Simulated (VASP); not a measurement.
# LiBr (Imm2) in VASP: single point with PBE+D4

Aim: the single point of LiBr with PBE+D4.

Program: VASP 6.6.1. These are calculated values, not measurements. Logs are shortened: lines on timing, memory, paths and dates and some standing lists are left out, and cuts for length are marked.

## Step 1: The cell of the first run

Symmetry: Imm2, No. 44, orthorhombic system. Conventional cell: a = 3.890 Å, b = 5.501 Å, c = 3.890 Å, α = 90.00°, β = 90.00°, γ = 90.00°. Li (site symmetry mm2) has 6 Br at 2.63 to 2.88 Å within 3.5 Å. Br (site symmetry mm2) has 6 Li at 2.63 to 2.88 Å within 3.5 Å.

## Step 2: Single point, PBE+D4

The input, INCAR:

```
ALGO     = Normal         # electronic algorithm
EDIFF    = 1E-6           # SCF threshold, eV
ENCUT    = 750            # plane-wave cutoff, eV
GGA      = PE             # functional
GGA_COMPAT= F            
ISIF     = 2              # what is computed and relaxed
ISMEAR   = 0              # smearing method
IVDW     = 13             # dispersion correction
LASPH    = T              # aspherical terms in the spheres
LCHARG   = F              # write CHGCAR
LREAL    = F              # projectors in reciprocal space
LWAVE    = F              # write WAVECAR
NBANDS   = 12             # bands
NELM     = 120            # most SCF steps
PREC     = Accurate       # precision mode
SIGMA    = 0.01           # smearing width, eV
```

The input, KPOINTS:

```
k-points
0
Gamma
  4 4 4
```

The input, POSCAR:

```
LiBr
1.0
    0.0000000000      2.7506500000      2.7506500000
    2.7506500000      0.0000000000      2.7506500000
    2.7506500000      2.7506500000      0.0000000000
Li Br
1 1
Direct
    0.0000000000      0.0000000000      0.0000000000
    0.5000000000      0.5450000000      0.5000000000
```

Potentials or basis: VASP PAW PBE potentials, release 64 (Li_sv, Br).

Launch:

```sh
> cat potpaw_PBE.64/Li_sv/POTCAR potpaw_PBE.64/Br/POTCAR > POTCAR
> mpirun -np 1 vasp_std > vasp.out
```

OUTCAR:

```text
EDIFF = 1E-6
   ENCUT = 750
   GGA = PE
   ISIF = 2
   ISMEAR = 0
   IVDW = 13
   LASPH = T
   LREAL = F
   NELM = 120
   PREC = Accurate

 ion  position               nearest neighbor table
   1  0.000  0.000  0.000-   2 2.63   2 2.63
   2  0.500  0.545  0.500-   1 2.63   1 2.63

  LATTYP: Found a face centered cubic cell.
 ALAT       =     5.5013000000

  Lattice vectors:

 A1 = (   0.0000000000,   2.7506500000,   2.7506500000)
 A2 = (   2.7506500000,   0.0000000000,   2.7506500000)
 A3 = (   2.7506500000,   2.7506500000,   0.0000000000)

Analysis of symmetry for initial positions (statically):
=====================================================================
 Subroutine PRICEL returns:
 Original cell was already a primitive cell.

 Routine SETGRP: Setting up the symmetry group for a
 face centered cubic supercell.

 Subroutine GETGRP returns: Found  4 space group operations
 (whereof  4 operations were pure point group operations)
 out of a pool of 48 trial point group operations.

The static configuration has the point symmetry C_2v.

Analysis of symmetry for dynamics (positions and initial velocities):
=====================================================================
 Subroutine PRICEL returns:
 Original cell was already a primitive cell.

 Routine SETGRP: Setting up the symmetry group for a
 face centered cubic supercell.

 Subroutine GETGRP returns: Found  4 space group operations
 (whereof  4 operations were pure point group operations)
 out of a pool of 48 trial point group operations.

The dynamic configuration has the point symmetry C_2v.

 Subroutine INISYM returns: Found  4 space group operations
 (whereof  4 operations are pure point group operations),
 and found     1 'primitive' translations

----------------------------------------------------------------------------------------

                                     Primitive cell

  volume of cell :      41.6233

  direct lattice vectors                    reciprocal lattice vectors
     0.000000000  2.750650000  2.750650000    -0.181775217  0.181775217  0.181775217
     2.750650000  0.000000000  2.750650000     0.181775217 -0.181775217  0.181775217
     2.750650000  2.750650000  0.000000000     0.181775217  0.181775217 -0.181775217

  length of vectors
     3.890006535  3.890006535  3.890006535     0.314843911  0.314843911  0.314843911

  position of ions in fractional coordinates (direct lattice)
     0.000000000  0.000000000  0.000000000
     0.500000000  0.545000000  0.500000000

  ion indices of the primitive-cell ions
   primitive index   ion index
                 1           1
                 2           2

----------------------------------------------------------------------------------------

 KPOINTS: k-points

Automatic generation of k-mesh.
 Grid dimensions read from file:
 generate k-points for:    4    4    4

 Generating k-lattice:

  Cartesian coordinates                     Fractional coordinates (reciprocal lattice)
    -0.045443804  0.045443804  0.045443804     0.250000000  0.000000000  0.000000000
     0.045443804 -0.045443804  0.045443804     0.000000000  0.250000000  0.000000000
     0.045443804  0.045443804 -0.045443804     0.000000000  0.000000000  0.250000000

  Length of vectors
     0.078710978  0.078710978  0.078710978

  Shift w.r.t. Gamma in fractional coordinates (k-lattice)
     0.000000000  0.000000000  0.000000000

 Subroutine IBZKPT returns following result:
 ===========================================

 Found     18 irreducible k-points:

 Following reciprocal coordinates:
            Coordinates               Weight
  0.000000  0.000000  0.000000      1.000000
  0.250000  0.000000  0.000000      4.000000
  0.000000  0.250000  0.000000      4.000000
  0.500000  0.000000  0.000000      2.000000
  0.000000  0.500000  0.000000      2.000000
  0.250000  0.250000  0.000000      4.000000
[... 10 lines left out ...]
 -0.250000  0.500000  0.250000      2.000000
  0.250000 -0.250000  0.500000      4.000000
   k-points           NKPTS =     18   k-points in BZ     NKDIM =     18   number of bands    NBANDS=     12
   number of dos      NEDOS =    301   number of ions     NIONS =      2
   total plane-waves  NPLWV =  46656
   dimension x,y,z NGX =    36 NGY =   36 NGZ =   36
   dimension x,y,z NGXF=    72 NGYF=   72 NGZF=   72
   ions per type =               1   1
   NGX,Y,Z   is equivalent  to a cutoff of  15.39, 15.39, 15.39 a.u.
   NGXF,Y,Z  is equivalent  to a cutoff of  30.77, 30.77, 30.77 a.u.
 SYSTEM =  unknown system
   PREC   = accura    normal or accurate (medium, high low for compatibility)
   ISTART =      0    job   : 0-new  1-cont  2-samecut
   ICHARG =      2    charge: 1-file 2-atom 10-const
   ISPIN  =      1    spin polarized calculation?
   LNONCOLLINEAR =      F non collinear calculations
   LSORBIT =      F    spin-orbit coupling
   LASPH  =      T    aspherical Exc in radial PAW
   ENCUT  =  750.0 eV  55.12 Ry    7.42 a.u.   8.69  8.69  8.69*2*pi/ulx,y,z
   NELM   =    120;   NELMIN=  2; NELMDL= -5     # of ELM steps
   EDIFF  = 0.1E-05   stopping-criterion for ELM
   LREAL  =      F    real-space projection
   EDIFFG = 0.1E-04   stopping-criterion for IOM
   NSW    =      0    number of steps for IOM
   IBRION =     -1    ionic relax: 0-MD 1-quasi-New 2-CG
   NFREE  =      0    steps in history (QN), initial steepest desc. (CG)
   ISIF   =      2    stress and relaxation
   ISYM   =      2    0-nonsym 1-usesym 2-fastsym
   POTIM  = 0.5000    time-step for ionic-motion
   TEBEG  =    0.0;   TEEND  =   0.0 temperature during run
   PSTRESS=    0.0 pullay stress
   NELECT =      10.0000    total number of electrons
   NUPDOWN=      -1.0000    fix difference up-down
   EMIN   =  10.00;   EMAX   =-10.00  energy-range for DOS
   EFERMI =   0.00;   METHOD = LEGACY
   ISMEAR =     0;   SIGMA  =   0.01  broadening in eV -4-tet -1-fermi 0-gaus
   EFERMI_NEDOS =   21; number of points for ismear=-14 and -15
   IALGO  =     38    algorithm
   IMIX   =      4    mixing-type and parameters
     AMIX     =   0.40;   BMIX     =  1.00
     AMIX_MAG =   1.60;   BMIX_MAG =  1.00
  volume/ion in A,a.u.               =      20.81       140.44
  Fermi-wavevector in a.u.,A,eV,Ry     =   1.017723  1.923217 14.092366  1.035760
  Thomas-Fermi vector in A             =   2.151140
   LORBIT       =      0    0 simple, 1 ext, 2 COOP (PROOUT), +10 PAW based schemes
   GGA     = PE    functional components
   LHFCALC =     F    Hartree Fock is set to
   AEXX    =    0.0000 exact exchange contribution
   IVDW    =    13    specifies the selected vdW correction
   LEPSILON=     F    determine dielectric tensor
   LRPA    =     F    only Hartree local field effects (RPA)
 non-spin polarized calculation
 Gauss-broadening in eV      SIGMA  =   0.01
  energy-cutoff  :      750.00
  volume of cell :       41.62
 maximum number of plane-waves:      1964
 NGX is ok and might be reduce to    36
   NGX = 17   NGY = 17   NGZ = 17

 number of electron      10.0000001 magnetization

 Free energy of the ion-electron system (eV)
  ---------------------------------------------------
  ext. energy  EPLUGINS =         0.00000000
  ---------------------------------------------------
  free energy    TOTEN  =        -6.62329189 eV

  energy without entropy =       -6.62329189  energy(sigma->0) =       -6.62329189

 E-fermi :   0.5137     XC(G=0):  -8.4155

 val. band max:        0.3218498609   @ k =   0.0000   0.0000   0.0000
 cond. band min:       5.2527368222   @ k =   0.0000   0.0000   0.0000
 fundamental gap:      4.9308869613
 Fermi energy:         0.5137463972

 k-point     1 :       0.0000    0.0000    0.0000
  band No.  band energies     occupation
      1     -44.0725      2.00000
      2     -13.1183      2.00000
      3       0.2874      2.00000
      4       0.3212      2.00000
      5       0.3218      2.00000
      6       5.2527      0.00000
      7      10.6607      0.00000
      8      10.6755      0.00000
      9      10.8100      0.00000
     10      12.4165      0.00000
     11      12.7214      0.00000
     12      12.7333      0.00000

 k-point     2 :       0.2500    0.0000    0.0000
  band No.  band energies     occupation
      1     -44.0721      2.00000
      2     -12.8959      2.00000
      3      -1.3660      2.00000
      4       0.1672      2.00000
      5       0.1745      2.00000
      6       6.2699      0.00000
      7       9.5311      0.00000
      8       9.5819      0.00000
      9      10.0593      0.00000
     10      12.5445      0.00000
     11      12.6257      0.00000
     12      13.3492      0.00000

 k-point     3 :       0.0000    0.2500    0.0000
  band No.  band energies     occupation
      1     -44.0721      2.00000
      2     -12.8952      2.00000
      3      -1.3549      2.00000
      4       0.1479      2.00000
      5       0.1803      2.00000
      6       6.2941      0.00000
      7       9.4958      0.00000
      8       9.5254      0.00000
      9       9.9974      0.00000
     10      12.6477      0.00000
     11      12.6551      0.00000
     12      13.3828      0.00000
[... 196 lines left out ...]
 k-point    17 :      -0.2500    0.5000    0.2500
  band No.  band energies     occupation
      1     -44.0712      2.00000
      2     -12.4646      2.00000
      3      -1.8324      2.00000
      4      -1.8218      2.00000
      5      -0.8227      2.00000
      6       8.3099      0.00000
      7       8.8669      0.00000
      8       9.7961      0.00000
      9       9.8047      0.00000
     10      14.3168      0.00000
     11      14.3452      0.00000
     12      17.6167      0.00000

 k-point    18 :       0.2500   -0.2500    0.5000
  band No.  band energies     occupation
      1     -44.0712      2.00000
      2     -12.4641      2.00000
      3      -1.8256      2.00000
      4      -1.8195      2.00000
      5      -0.8299      2.00000
      6       8.1181      0.00000
      7       9.1199      0.00000
      8       9.7381      0.00000
      9       9.7742      0.00000
     10      14.3383      0.00000
     11      14.3715      0.00000
     12      17.6401      0.00000

------------------------ aborting loop because EDIFF is reached ----------------------------------------

  DFT-D4 for vdW energy calculation

  Edisp (eV):   -0.28955

  FORCE on cell =-STRESS in cart. coord.  units (eV):
  Direction    XX          YY          ZZ          XY          YZ          ZX
  --------------------------------------------------------------------------------------
  -------------------------------------------------------------------------------------
  Total      -0.14414    -0.25907    -0.14414    -0.00000     0.00000    -0.00319
  in kB      -5.54827    -9.97223    -5.54827    -0.00000     0.00000    -0.12292
  external pressure =       -7.02 kB  Pullay stress =        0.00 kB

 VOLUME and BASIS-vectors are now :
 -----------------------------------------------------------------------------
  energy-cutoff  :      750.00
  volume of cell :       41.62
      direct lattice vectors                 reciprocal lattice vectors
     0.000000000  2.750650000  2.750650000    -0.181775217  0.181775217  0.181775217
     2.750650000  0.000000000  2.750650000     0.181775217 -0.181775217  0.181775217
     2.750650000  2.750650000  0.000000000     0.181775217  0.181775217 -0.181775217

 POSITION                                       TOTAL-FORCE (eV/Angst)
 -----------------------------------------------------------------------------------
      0.00000      0.00000      0.00000         0.063365     -0.000000      0.063365
      2.87443      2.75065      2.87443        -0.063365      0.000000     -0.063365
 -----------------------------------------------------------------------------------
    total drift:                                0.000065     -0.000000      0.000065

  FREE ENERGIE OF THE ION-ELECTRON SYSTEM (eV)
  ---------------------------------------------------
  free  energy   TOTEN  =        -6.9128424772 eV

  energy  without entropy=       -6.9128424772  energy(sigma->0) =       -6.91284248
```

Wall time 23 s (1 thread of AMD EPYC 7R43 (Zen 3), shared host); peak memory 0.17 GiB.

Results:

```
Free energy                : -6.9128 eV
Pressure                   : -0.7 GPa
Largest force              : 0.090 eV/Å
Band gap on the k mesh     : 4.93 eV, direct
Dispersion energy per atom : -0.145 eV
```

Forces on the atoms (eV/Å):
```
Li   0.063  0.000  0.063
Br  -0.063  0.000 -0.063
```

Stress tensor (GPa, compression positive):
```
-0.55  0.00 -0.01
 0.00 -1.00  0.00
-0.01  0.00 -0.55
```

Caveat: the k points lie up to 0.49 Å⁻¹ apart.
